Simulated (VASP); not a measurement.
# HfO2 (fluorite type) (Fm-3m) in VASP: further runs

HfO2 (fluorite type) is run at these levels: PBEsol; tasks: single point.

Program: VASP 6.6.1. These are calculated values, not measurements. Logs are shortened: lines on timing, memory, paths and dates and some standing lists are left out, and cuts for length are marked.

## 1. The cell of the first run

It takes space group Fm-3m (No. 225, cubic). Conventional cell: a = 4.301 Å, b = 4.301 Å, c = 4.301 Å, α = 90.00°, β = 90.00°, γ = 90.00°. Hf (site symmetry m-3m) has 8 O at 1.86 Å within 2.5 Å. Within 2.5 Å of O (site symmetry -43m) lie 4 Hf at 1.86 Å and 6 O at 2.15 Å.

## 2. Single point, PBEsol (6.63 Å³/atom)

INCAR reads:

```
PREC = Accurate
ENCUT = 600
EDIFF = 1E-6
ISMEAR = -1
SIGMA = 0.1
LREAL = F
LASPH = T
NELM = 120
ALGO = Normal
ISIF = 2
LWAVE = F
LCHARG = F
GGA = PS
NBANDS = 18
GGA_COMPAT = F
```

KPOINTS reads:

```
regular mesh
0
Gamma
  11 11 11
```

POSCAR reads:

```
HfO2
1.0
    0.0000000000      2.1503154492      2.1503154492
    2.1503154492      0.0000000000      2.1503154492
    2.1503154492      2.1503154492      0.0000000000
Hf O
1 2
Direct
    0.0000000000      0.0000000000      0.0000000000
    0.2500000000      0.2500000000      0.2500000000
    0.7500000000      0.7500000000      0.7500000000
```

Potentials or basis: VASP PAW PBE potentials, release 64 (Hf_pv, O).

On the command line:

```sh
cat potpaw_PBE.64/Hf_pv/POTCAR potpaw_PBE.64/O/POTCAR > POTCAR
mpirun -np 1 vasp_std > vasp.out
```

OUTCAR:

```text
PREC = Accurate
   ENCUT = 600
   EDIFF = 1E-6
   ISMEAR = -1
   LREAL = F
   LASPH = T
   NELM = 120
   ISIF = 2
   GGA = PS

 ion  position               nearest neighbor table
   1  0.000  0.000  0.000-   3 1.86   3 1.86   3 1.86   2 1.86   3 1.86   2 1.86   2 1.86   2 1.86

   2  0.250  0.250  0.250-   1 1.86   1 1.86   1 1.86   1 1.86
   3  0.750  0.750  0.750-   1 1.86   1 1.86   1 1.86   1 1.86

  LATTYP: Found a face centered cubic cell.
 ALAT       =     4.3006308984

  Lattice vectors:

 A1 = (   0.0000000000,   2.1503154492,   2.1503154492)
 A2 = (   2.1503154492,   0.0000000000,   2.1503154492)
 A3 = (   2.1503154492,   2.1503154492,   0.0000000000)

Analysis of symmetry for initial positions (statically):
=====================================================================
 Subroutine PRICEL returns:
 Original cell was already a primitive cell.

 Routine SETGRP: Setting up the symmetry group for a
 face centered cubic supercell.

 Subroutine GETGRP returns: Found 48 space group operations
 (whereof 48 operations were pure point group operations)
 out of a pool of 48 trial point group operations.

The static configuration has the point symmetry O_h .

Analysis of symmetry for dynamics (positions and initial velocities):
=====================================================================
 Subroutine PRICEL returns:
 Original cell was already a primitive cell.

 Routine SETGRP: Setting up the symmetry group for a
 face centered cubic supercell.

 Subroutine GETGRP returns: Found 48 space group operations
 (whereof 48 operations were pure point group operations)
 out of a pool of 48 trial point group operations.

The dynamic configuration has the point symmetry O_h .

 Subroutine INISYM returns: Found 48 space group operations
 (whereof 48 operations are pure point group operations),
 and found     1 'primitive' translations

----------------------------------------------------------------------------------------

                                     Primitive cell

  volume of cell :      19.8855

  direct lattice vectors                    reciprocal lattice vectors
     0.000000000  2.150315449  2.150315449    -0.232524023  0.232524023  0.232524023
     2.150315449  0.000000000  2.150315449     0.232524023 -0.232524023  0.232524023
     2.150315449  2.150315449  0.000000000     0.232524023  0.232524023 -0.232524023

  length of vectors
     3.041005272  3.041005272  3.041005272     0.402743423  0.402743423  0.402743423

[... 82 lines left out ...]
   EDIFF  = 0.1E-05   stopping-criterion for ELM
   LREAL  =      F    real-space projection
   EDIFFG = 0.1E-04   stopping-criterion for IOM
   NSW    =      0    number of steps for IOM
   IBRION =     -1    ionic relax: 0-MD 1-quasi-New 2-CG
   NFREE  =      0    steps in history (QN), initial steepest desc. (CG)
   ISIF   =      2    stress and relaxation
   ISYM   =      2    0-nonsym 1-usesym 2-fastsym
   POTIM  = 0.5000    time-step for ionic-motion
   TEBEG  =    0.0;   TEEND  =   0.0 temperature during run
   PSTRESS=    0.0 pullay stress
   NELECT =      22.0000    total number of electrons
   NUPDOWN=      -1.0000    fix difference up-down
   EMIN   =  10.00;   EMAX   =-10.00  energy-range for DOS
   EFERMI =   0.00;   METHOD = LEGACY
   ISMEAR =    -1;   SIGMA  =   0.10  broadening in eV -4-tet -1-fermi 0-gaus
   EFERMI_NEDOS =   21; number of points for ismear=-14 and -15
   IALGO  =     38    algorithm
   IMIX   =      4    mixing-type and parameters
     AMIX     =   0.40;   BMIX     =  1.00
     AMIX_MAG =   1.60;   BMIX_MAG =  1.00
  volume/ion in A,a.u.               =       6.63        44.73
  Fermi-wavevector in a.u.,A,eV,Ry     =   1.693182  3.199649 39.006054  2.866864
  Thomas-Fermi vector in A             =   2.774634
   LORBIT       =      0    0 simple, 1 ext, 2 COOP (PROOUT), +10 PAW based schemes
   GGA     = PS    functional components
   LHFCALC =     F    Hartree Fock is set to
   AEXX    =    0.0000 exact exchange contribution
   IVDW    =     0    specifies the selected vdW correction
   LEPSILON=     F    determine dielectric tensor
   LRPA    =     F    only Hartree local field effects (RPA)
 non-spin polarized calculation
  energy-cutoff  :      600.00
  volume of cell :       19.89
 maximum number of plane-waves:       674
   NGX = 13   NGY = 13   NGZ = 13

 number of electron      21.9999997 magnetization

 Free energy of the ion-electron system (eV)
  ---------------------------------------------------
  ext. energy  EPLUGINS =         0.00000000
  ---------------------------------------------------
  free energy    TOTEN  =       -23.38431160 eV

  energy without entropy =      -23.38431160  energy(sigma->0) =      -23.38431160

 E-fermi :  11.2982     XC(G=0): -14.9605

 val. band max:        9.2832671352   @ k =  -0.4545   0.4545   0.0000
 cond. band min:      13.7689366825   @ k =   0.0000   0.0000   0.0000
 fundamental gap:      4.4856695473
 Fermi energy:        11.2982310581

 k-point     1 :       0.0000    0.0000    0.0000
  band No.  band energies     occupation
      1     -18.5904      2.00000
      2     -18.5904      2.00000
      3     -18.5904      2.00000
      4     -12.8677      2.00000
      5      -6.8778      2.00000
      6      -0.0754      2.00000
[... 481 lines left out ...]
      5      -8.4222      2.00000
      6       1.2244      2.00000
[... 10 lines left out ...]
     17      25.6328      0.00000
     18      25.7636      0.00000

 [... further k-points ...]

------------------------ aborting loop because EDIFF is reached ----------------------------------------

  FORCE on cell =-STRESS in cart. coord.  units (eV):
  Direction    XX          YY          ZZ          XY          YZ          ZX
  --------------------------------------------------------------------------------------
  -------------------------------------------------------------------------------------
  Total       41.6482483     41.6482483     41.6482483      0.0000000      0.0000000     -0.0000000
  in kB     3355.6047547   3355.6047547   3355.6047547      0.0000000      0.0000000     -0.0000000
  external PRESSURE =    3355.6047547 kB  Pullay stress =       0.0000000 kB

 VOLUME and BASIS-vectors are now :
 -----------------------------------------------------------------------------
  energy-cutoff  :      600.00
  volume of cell :       19.89
      direct lattice vectors                 reciprocal lattice vectors
     0.000000000  2.150315449  2.150315449    -0.232524023  0.232524023  0.232524023
     2.150315449  0.000000000  2.150315449     0.232524023 -0.232524023  0.232524023
     2.150315449  2.150315449  0.000000000     0.232524023  0.232524023 -0.232524023

 POSITION                                       TOTAL-FORCE (eV/Angst)
 -----------------------------------------------------------------------------------
      0.00000      0.00000      0.00000         0.000000      0.000000      0.000000
      1.07516      1.07516      1.07516        -0.000000     -0.000000     -0.000000
      3.22547      3.22547      3.22547         0.000000      0.000000      0.000000
 -----------------------------------------------------------------------------------
    total drift:                                0.000000      0.000000      0.000000

  FREE ENERGIE OF THE ION-ELECTRON SYSTEM (eV)
  ---------------------------------------------------
  free  energy   TOTEN  =       -23.3843115993 eV

  energy  without entropy=      -23.3843115992  energy(sigma->0) =      -23.38431160
```

Wall time 25 s (1 thread of Intel Xeon (Emerald Rapids), shared host); peak memory 0.16 GiB.

Results:

```yaml
Free_energy: -23.3843 eV
Pressure: 335.6 GPa
Band_gap_on_the_k_mesh: 4.49 eV (least direct gap 5.28 eV)
```

Levels at points of the mesh, in eV from the valence-band top:
```
           k point  band 7  band 8  band 9  band 10  band 11  band 12  band 13  band 14  band 15  band 16
(0.00, 0.00, 0.00)   -9.36   -9.36   -0.88    -0.88    -0.88     4.49     4.49     9.58    16.31    18.22
```

Caveat: the cell stands under pressure; the PAW data sets were made with another functional, which shifts forces and pressure a little; spin-orbit coupling is left out, which moves the levels of the heavy elements; an odd mesh through Γ misses points on the zone boundary, where band edges can lie.

## 3. Single point, PBEsol (10.05 Å³/atom)

This run uses another cell than the first one, of 10.05 Å³/atom.

INCAR reads:

```
ALGO = Normal
EDIFF = 1E-6
ENCUT = 600
GGA = PS
GGA_COMPAT = F
ISIF = 2
ISMEAR = -1
LASPH = T
LCHARG = T
LELF = T
LREAL = F
LVHAR = T
LWAVE = F
NBANDS = 18
NELM = 120
PREC = Accurate
SIGMA = 0.1
```

KPOINTS reads:

```
k-points
0
Gamma
  11 11 11
```

POSCAR reads:

```
HfO2
1.0
    0.0000000000      2.4702878550      2.4702878550
    2.4702878550      0.0000000000      2.4702878550
    2.4702878550      2.4702878550      0.0000000000
Hf O
1 2
Direct
    0.0000000000      0.0000000000      0.0000000000
    0.2500000000      0.2500000000      0.2500000000
    0.7500000000      0.7500000000      0.7500000000
```

Potentials or basis: VASP PAW PBE potentials, release 64 (Hf_pv, O).

On the command line:

```sh
cat potpaw_PBE.64/Hf_pv/POTCAR potpaw_PBE.64/O/POTCAR > POTCAR
mpirun -np 1 vasp_std > vasp.out
```

It took 39 s on 1 thread of Intel Xeon 8481C, shared host; peak memory 0.18 GiB.

Results (log left out):

| Item | Value |
| --- | --- |
| Free energy | -31.5758 eV |
| Pressure | 14.2 GPa |
| Band gap on the k mesh | 3.96 eV (least direct gap 4.05 eV) |

Levels at points of the mesh, in eV from the valence-band top:
```csv
k point,band 9,band 10,band 11,band 12,band 13,band 14
"(0.00, 0.00, 0.00)",-0.62,-0.62,-0.62,3.99,3.99,6.30
```

Caveat: the cell stands under pressure; the PAW data sets were made with another functional, which shifts forces and pressure a little; spin-orbit coupling is left out, which moves the levels of the heavy elements; an odd mesh through Γ misses points on the zone boundary, where band edges can lie.
